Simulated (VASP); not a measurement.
# Ta2N in VASP: single point with PBE+D3(BJ)

Aim: the single point of Ta2N with PBE+D3(BJ).

All numbers are computed with VASP 6.6.1; they aren't measurements. Logs are shortened: lines on timing, memory, paths and dates and some standing lists are left out, and cuts for length are marked.

**1. The cell of the first run**

The cell holds a slab with vacuum, 6 atoms: a = 3.071 Å, b = 3.071 Å, c = 22.214 Å, α = 90.00°, β = 90.00°, γ = 120.00°.

**2. Single point, PBE+D3(BJ) (layers slid over each other, then relaxed in part)**

Contents of INCAR:

```
ALGO = Normal ; DIPOL = 0.5 0.5 0.372
EDIFF = 1E-6 ; ENCUT = 520
GGA = PE ; GGA_COMPAT = False
IDIPOL = 3 ; ISIF = 2
ISMEAR = 0 ; IVDW = 12
LASPH = True ; LCHARG = False
LDIPOL = True ; LREAL = False
LWAVE = False ; NBANDS = 36
NELM = 120 ; NELMDL = -8
PREC = Accurate ; SIGMA = 0.1
```

Contents of KPOINTS:

```
k-points
0
Gamma
  12 12 1
```

Contents of POSCAR:

```
Ta2N
1.0
    3.0708588097      0.0000000000      0.0000000000
   -1.5354294049      2.6594417407      0.0000000000
    0.0000000000      0.0000000000     22.2140388663
Ta N
4 2
Direct
    0.3333333333      0.6666666667      0.3119630656
    0.6666666667      0.3333333333      0.2025745983
    0.6666666667      0.5000000000      0.5420714705
    0.3333333333      0.8333333333      0.4326818741
    0.0000000000      0.0000000000      0.2569947471
    1.0000000000      1.1666666667      0.4876503398
```

Potentials or basis: VASP PAW PBE potentials, release 64 (Ta_pv, N).

Launch:

```bash
$ cat potpaw_PBE.64/Ta_pv/POTCAR potpaw_PBE.64/N/POTCAR > POTCAR
$ mpirun -np 1 vasp_std > vasp.out
```

OUTCAR:

```text
EDIFF = 1E-6
   ENCUT = 520
   GGA = PE
   ISIF = 2
   ISMEAR = 0
   IVDW = 12
   LASPH = True
   LREAL = False
   NELM = 120
   NELMDL = -8
   PREC = Accurate
 IVDW          = 12

 ion  position               nearest neighbor table
   1  0.333  0.667  0.312-   5 2.15   5 2.15   5 2.15   4 2.73   2 3.01   2 3.01   2 3.01
   2  0.667  0.333  0.203-   5 2.15   5 2.15   5 2.15   1 3.01   1 3.01   1 3.01
   3  0.667  0.500  0.542-   6 2.15   6 2.15   6 2.15   4 3.01   4 3.01   4 3.01
   4  0.333  0.833  0.433-   6 2.15   6 2.15   6 2.15   1 2.73   3 3.01   3 3.01   3 3.01
   5  0.000  0.000  0.257-   2 2.15   2 2.15   2 2.15   1 2.15   1 2.15   1 2.15
   6  0.000  0.167  0.488-   3 2.15   3 2.15   3 2.15   4 2.15   4 2.15   4 2.15

  LATTYP: Found a hexagonal cell.
 ALAT       =     3.0708588097
 C/A-ratio  =     7.2338196716

  Lattice vectors:

 A1 = (   3.0708588097,   0.0000000000,   0.0000000000)
 A2 = (  -1.5354294049,   2.6594417407,   0.0000000000)
 A3 = (   0.0000000000,   0.0000000000,  22.2140388663)

Analysis of symmetry for initial positions (statically):
=====================================================================
 Subroutine PRICEL returns:
 Original cell was already a primitive cell.

 Routine SETGRP: Setting up the symmetry group for a
 hexagonal supercell.

 Subroutine GETGRP returns: Found  2 space group operations
 (whereof  1 operations were pure point group operations)
 out of a pool of 24 trial point group operations.

The static configuration has the point symmetry C_1 .
 The point group associated with its full space group is C_2 .

Analysis of symmetry for dynamics (positions and initial velocities):
=====================================================================
 Subroutine PRICEL returns:
 Original cell was already a primitive cell.

 Routine SETGRP: Setting up the symmetry group for a
 hexagonal supercell.

 Subroutine GETGRP returns: Found  2 space group operations
 (whereof  1 operations were pure point group operations)
 out of a pool of 24 trial point group operations.

The dynamic configuration has the point symmetry C_1 .
 The point group associated with its full space group is C_2 .

 Subroutine INISYM returns: Found  2 space group operations
 (whereof  1 operations are pure point group operations),
 and found     1 'primitive' translations

----------------------------------------------------------------------------------------

                                     Primitive cell

  volume of cell :     181.4169

  direct lattice vectors                    reciprocal lattice vectors
     3.070858810  0.000000000  0.000000000     0.325641803  0.188009383  0.000000000
    -1.535429405  2.659441741  0.000000000     0.000000000  0.376018765  0.000000000
     0.000000000  0.000000000 22.214038866     0.000000000  0.000000000  0.045016577

  length of vectors
     3.070858810  3.070858810 22.214038866     0.376018765  0.376018765  0.045016577

  position of ions in fractional coordinates (direct lattice)
     0.333333333  0.666666667  0.311963066
     0.666666667  0.333333333  0.202574598
     0.666666667  0.500000000  0.542071470
     0.333333333  0.833333333  0.432681874
     0.000000000  0.000000000  0.256994747
     1.000000000  0.166666667  0.487650340

  ion indices of the primitive-cell ions
   primitive index   ion index
                 1           1
                 2           2
                 3           3
                 4           4
                 5           5
                 6           6

----------------------------------------------------------------------------------------

 KPOINTS: k-points

Automatic generation of k-mesh.
 Grid dimensions read from file:
 generate k-points for:   12   12    1

 Generating k-lattice:

  Cartesian coordinates                     Fractional coordinates (reciprocal lattice)
     0.027136817  0.015667449  0.000000000     0.083333333 -0.000000000  0.000000000
     0.000000000  0.031334897  0.000000000     0.000000000  0.083333333  0.000000000
     0.000000000  0.000000000  0.045016577     0.000000000  0.000000000  1.000000000

  Length of vectors
     0.031334897  0.031334897  0.045016577

  Shift w.r.t. Gamma in fractional coordinates (k-lattice)
     0.000000000  0.000000000  0.000000000

 Subroutine IBZKPT returns following result:
 ===========================================

 Found     43 irreducible k-points:

 Following reciprocal coordinates:
            Coordinates               Weight
  0.000000  0.000000  0.000000      1.000000
  0.083333  0.000000  0.000000      2.000000
  0.000000  0.083333  0.000000      4.000000
  0.166667 -0.000000  0.000000      2.000000
  0.000000  0.166667  0.000000      4.000000
  0.250000 -0.000000  0.000000      2.000000
[... 16 lines left out ...]
 -0.083333  0.416667  0.000000      4.000000
 -0.416667  0.333333  0.000000      4.000000
 [... further k-points ...]
   k-points           NKPTS =     43   k-points in BZ     NKDIM =     43   number of bands    NBANDS=     36
   number of dos      NEDOS =    301   number of ions     NIONS =      6
   total plane-waves  NPLWV =  96768
   dimension x,y,z NGX =    24 NGY =   24 NGZ =  168
   dimension x,y,z NGXF=    48 NGYF=   48 NGZF=  336
   ions per type =               4   2
   NGX,Y,Z   is equivalent  to a cutoff of  12.99, 12.99, 12.57 a.u.
   NGXF,Y,Z  is equivalent  to a cutoff of  25.99, 25.99, 25.15 a.u.
 SYSTEM =  unknown system
   PREC   = accura    normal or accurate (medium, high low for compatibility)
   ISTART =      0    job   : 0-new  1-cont  2-samecut
   ICHARG =      2    charge: 1-file 2-atom 10-const
   ISPIN  =      1    spin polarized calculation?
   LNONCOLLINEAR =      F non collinear calculations
   LSORBIT =      F    spin-orbit coupling
   LASPH  =      T    aspherical Exc in radial PAW
   ENCUT  =  520.0 eV  38.22 Ry    6.18 a.u.   5.71  5.71 41.30*2*pi/ulx,y,z
   NELM   =    120;   NELMIN=  2; NELMDL= -8     # of ELM steps
   EDIFF  = 0.1E-05   stopping-criterion for ELM
   LREAL  =      F    real-space projection
   EDIFFG = 0.1E-04   stopping-criterion for IOM
   NSW    =      0    number of steps for IOM
   IBRION =     -1    ionic relax: 0-MD 1-quasi-New 2-CG
   NFREE  =      0    steps in history (QN), initial steepest desc. (CG)
   ISIF   =      2    stress and relaxation
   ISYM   =      2    0-nonsym 1-usesym 2-fastsym
   POTIM  = 0.5000    time-step for ionic-motion
   TEBEG  =    0.0;   TEEND  =   0.0 temperature during run
   PSTRESS=    0.0 pullay stress
   NELECT =      54.0000    total number of electrons
   NUPDOWN=      -1.0000    fix difference up-down
   EMIN   =  10.00;   EMAX   =-10.00  energy-range for DOS
   EFERMI =   0.00;   METHOD = LEGACY
   ISMEAR =     0;   SIGMA  =   0.10  broadening in eV -4-tet -1-fermi 0-gaus
   EFERMI_NEDOS =   21; number of points for ismear=-14 and -15
   IALGO  =     38    algorithm
   IMIX   =      4    mixing-type and parameters
     AMIX     =   0.40;   BMIX     =  1.00
     AMIX_MAG =   1.60;   BMIX_MAG =  1.00
  volume/ion in A,a.u.               =      30.24       204.04
  Fermi-wavevector in a.u.,A,eV,Ry     =   1.093067  2.065597 16.256180  1.194796
  Thomas-Fermi vector in A             =   2.229345
   LORBIT       =      0    0 simple, 1 ext, 2 COOP (PROOUT), +10 PAW based schemes
   GGA     = PE    functional components
   LHFCALC =     F    Hartree Fock is set to
   AEXX    =    0.0000 exact exchange contribution
   IVDW    =    12    specifies the selected vdW correction
   LEPSILON=     F    determine dielectric tensor
   LRPA    =     F    only Hartree local field effects (RPA)
 non-spin polarized calculation
 Gauss-broadening in eV      SIGMA  =   0.10
  energy-cutoff  :      520.00
  volume of cell :      181.42
 maximum number of plane-waves:      4916
   NGX = 11   NGY = 11   NGZ = 83

 dipolmoment           0.000000      0.000000      0.000023 electrons x Angstroem

 number of electron      54.0000002 magnetization

 dipolmoment           0.000000      0.000000     -0.000146 electrons x Angstroem

 Free energy of the ion-electron system (eV)
  ---------------------------------------------------
  ext. energy  EPLUGINS =         0.00000000
  ---------------------------------------------------
  free energy    TOTEN  =       -64.32705653 eV

  energy without entropy =      -64.30985173  energy(sigma->0) =      -64.31845413

 E-fermi :   0.6270     XC(G=0):  -6.6774

 val. band max:        0.6173075954   @ k =   0.0000   0.1667   0.0000
 cond. band min:       0.6594696070   @ k =   0.0000   0.2500   0.0000
 fundamental gap:      0.0421620116
 Fermi energy:         0.6269714068

 k-point     1 :       0.0000    0.0000    0.0000
  band No.  band energies     occupation
      1     -35.0178      2.00000
      2     -34.8786      2.00000
      3     -34.4200      2.00000
      4     -34.1576      2.00000
      5     -34.1551      2.00000
      6     -34.1385      2.00000
[... 28 lines left out ...]
     35       2.3369      0.00000
     36       2.7230      0.00000

 k-point     2 :       0.0833    0.0000    0.0000
  band No.  band energies     occupation
      1     -35.0047      2.00000
      2     -34.8692      2.00000
      3     -34.4253      2.00000
      4     -34.1973      2.00000
      5     -34.1965      2.00000
      6     -34.1656      2.00000
[... 28 lines left out ...]
     35       2.6241      0.00000
     36       2.9780      0.00000
[... 817 lines left out ...]
     35       4.1850      0.00000
     36       4.4327      0.00000

 k-point    24 :      -0.4167    0.3333    0.0000
  band No.  band energies     occupation
      1     -34.8950      2.00000
      2     -34.8328      2.00000
      3     -34.7632      2.00000
      4     -34.7017      2.00000
      5     -34.5323      2.00000
      6     -34.4798      2.00000
[... 28 lines left out ...]
     35       4.2069      0.00000
     36       4.4563      0.00000

 [... further k-points ...]

------------------------ aborting loop because EDIFF is reached ----------------------------------------

 vacuum level on the upper side and lower side of the slab       (xc-potential included)        -0.175        -0.172

 Edisp (eV)   -2.31950

 E8    (eV) :    -1.1603

  FORCE on cell =-STRESS in cart. coord.  units (eV):
  Direction    XX          YY          ZZ          XY          YZ          ZX
  --------------------------------------------------------------------------------------
  -------------------------------------------------------------------------------------
  Total      -1.34882    -1.22235     0.18536    -0.10953     2.96864    -1.71394
  in kB     -11.91206   -10.79515     1.63703    -0.96728    26.21741   -15.13664
  external pressure =       -7.02 kB  Pullay stress =        0.00 kB

 VOLUME and BASIS-vectors are now :
 -----------------------------------------------------------------------------
  energy-cutoff  :      520.00
  volume of cell :      181.42
      direct lattice vectors                 reciprocal lattice vectors
     3.070858810  0.000000000  0.000000000     0.325641803  0.188009383  0.000000000
    -1.535429405  2.659441741  0.000000000     0.000000000  0.376018765  0.000000000
     0.000000000  0.000000000 22.214038866     0.000000000  0.000000000  0.045016577

 POSITION                                       TOTAL-FORCE (eV/Angst)
 -----------------------------------------------------------------------------------
     -0.00000      1.77296      6.92996         0.554616     -0.850708      0.049868
      1.53543      0.88648      4.50000        -0.007756      0.121627     -0.048782
      1.27952      1.32972     12.04160         0.101454     -0.067530      0.048782
     -0.25590      2.21620      9.61161        -0.459427      0.905665     -0.049868
      0.00000      0.00000      5.70889         0.055122     -0.313583     -0.006149
     -0.25590      0.44324     10.83268        -0.244010      0.204529      0.006149
 -----------------------------------------------------------------------------------
    total drift:                                0.000033     -0.000032     -0.021544

  FREE ENERGIE OF THE ION-ELECTRON SYSTEM (eV)
  ---------------------------------------------------
  free  energy   TOTEN  =       -66.6465599528 eV

  energy  without entropy=      -66.6293551529  energy(sigma->0) =      -66.63795755

 vacuum level on the upper side and lower side of the slab         5.463         5.467
```

Run time: 9.9 min. Hardware: 1 thread of Oxide Virtual Turin-like, shared host; peak memory 0.4 GiB.

Results:

```yaml
Free_energy: -66.6466 eV
Largest_force: 1.017 eV/Å
Band_gap_on_the_k_mesh: zero (bands 27 and 28 overlap by 1.17 eV)
Dispersion_energy_per_atom: -0.387 eV
```

Forces in eV/Å, atoms in the order of the input:
```
Ta   0.555 -0.851  0.050
Ta  -0.008  0.122 -0.049
Ta   0.101 -0.068  0.049
Ta  -0.459  0.906 -0.050
N    0.055 -0.314 -0.006
N   -0.244  0.205  0.006
```

Caveat: the cell differs from its parent crystal (layers slid over each other, then relaxed in part); spin-orbit coupling is left out, which moves the levels of the heavy elements.

The gap in the log of VASP goes by the Fermi energy; the results here count the filled bands.